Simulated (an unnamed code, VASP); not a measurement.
**Two plane-wave programs on Ti2O**

Contents of POSCAR:

```
Ti2O
1.0
    3.2063198354      0.0000000000      0.0000000000
   -1.6031599177      2.7767544301      0.0000000000
    0.0000000000      0.0000000000      4.4976411981
Ti O
2 1
Direct
    0.6666666667      0.3333333333      0.2707615662
    0.3333333333      0.6666666667      0.7292384338
    0.0000000000      0.0000000000      0.0000000000
```

INCAR.step1

```
SYSTEM = Ti2O
PREC     = Accurate       ! precision mode
ENCUT    = 660            ! plane-wave cutoff, eV
ISMEAR   = 0              ! smearing method
SIGMA    = 0.15           ! smearing width, eV
LREAL    = .FALSE.        ! projectors in reciprocal space
LASPH    = .TRUE.         ! aspherical terms in the spheres
NELM     = 200            ! most SCF steps
LMAXMIX  = 4              ! l up to which the mixer works
LDAU     = .TRUE.         ! DFT+U
LDAUTYPE = 2            
LDAUL    = 2 -1           ! shell
LDAUU    = 4 0            ! U, eV
LDAUJ    = 0 0          
NBANDS   = 22             ! bands
GGA      = PE             ! functional
ALGO     = Normal         ! electronic algorithm
EDIFF    = 1E-5           ! SCF threshold, eV
LWAVE    = .TRUE.         ! write WAVECAR
LCHARG   = .FALSE.        ! write CHGCAR
GGA_COMPAT= .FALSE.
```

File INCAR.step2:

```
SYSTEM = Ti2O
PREC     = Accurate       ! precision mode
ENCUT    = 660            ! plane-wave cutoff, eV
EDIFF    = 1E-6           ! SCF threshold, eV
ISMEAR   = 0              ! smearing method
SIGMA    = 0.15           ! smearing width, eV
LREAL    = .FALSE.        ! projectors in reciprocal space
LASPH    = .TRUE.         ! aspherical terms in the spheres
NELM     = 200            ! most SCF steps
ALGO     = Normal         ! electronic algorithm
ISIF     = 2              ! what is computed and relaxed
LWAVE    = .FALSE.        ! write WAVECAR
LCHARG   = .FALSE.        ! write CHGCAR
LMAXMIX  = 4              ! l up to which the mixer works
LDAU     = .TRUE.         ! DFT+U
LDAUTYPE = 2            
LDAUL    = 2 -1           ! shell
LDAUU    = 4 0            ! U, eV
LDAUJ    = 0 0          
LDAUPRINT= 1            
METAGGA  = R2SCAN         ! meta-GGA
LMIXTAU  = .TRUE.       
NBANDS   = 22             ! bands
ISTART   = 1            
GGA_COMPAT= .FALSE.
```

Contents of KPOINTS:

```
Automatic mesh
0
G
  18 18 10
  0 0 0
```

Input for the unnamed code:

```yaml
crystal:
  lattice:
    - [3.2063198354, 0.0, 0.0]
    - [-1.6031599177, 2.7767544301, 0.0]
    - [0.0, 0.0, 4.4976411981]
  atoms:
    - { symbol: Ti, position: [0.6666666667, 0.3333333333, 0.2707615662] }
    - { symbol: Ti, position: [0.3333333333, 0.6666666667, 0.7292384338] }
    - { symbol: O, position: [0.0, 0.0, 0.0] }
basis:
  ecutwfc: 500
kpoints:
  mp_grid: { grid: [18, 18, 10] }
hamiltonian:
  xc: r2scan
  hubbard: { sites: [{ species: Ti, l: d, u_eff: 4.0 }] }
scf:
  occupations: { method: gaussian, width: 0.15 }
output:
  forces: true
  stress: true
  eigenvalues: true
```

Change from the starting cell: strain +0.080 along x and y, -0.080 along z, atoms carried along.

Alike in both runs: task single point; functional r2SCAN; k mesh 18 × 18 × 10; occupations gaussian, width 0.15 eV; no spin polarisation; Hubbard terms Ti d U = 4.0 eV.

|  | VASP | unnamed code |
| --- | --- | --- |
| version | VASP 6.6.1 | unnamed code |
| potentials or method | VASP PAW PBE potentials, release 64 (Ti_sv, O) | scalar-relativistic, plane waves, PAW |
| plane-wave cutoff (eV) | 660 | 500 |
| valence electrons in the cell | 30 | 30 |

|  | VASP | unnamed code | unnamed code less VASP |
| --- | --- | --- | --- |
| gap on the k mesh at the Fermi level (eV) | none | none | - |
| pressure (GPa) | -6.3 | -9.3 | -3.04 |
| traceless stress, the component that is largest in VASP (GPa) | 25.33 | 24.33 | -1.002 |
| rms of the force components (eV/Å) | 0.589 | 0.605 | +0.0164 |

VASP's potentials were made for PBE, not for r2SCAN. The programs project onto different local orbitals, so the same U acts differently, and such runs can settle in different states. Atom by atom the forces differ by 0.016 eV/Å (rms over components). A gap of «none» marks a metal or a gap that the smearing closes. The unnamed code's warnings: filled band counts differ across k points.

Cost of the runs:

- unnamed code: 12 s of wall time on 2 threads of an Intel Xeon 6975P-C (Granite Rapids), started by `dft run input.yaml --threads 2 --pin off --max-ram 5120MiB --backend cpu --events-out ev --progress --plain --runs-dir out`.

Each time is that of a single run on a host shared with other jobs, which can slow it. A run may also have computed things that aren't shown. The unnamed code was a development build. These times show the scale of the cost.
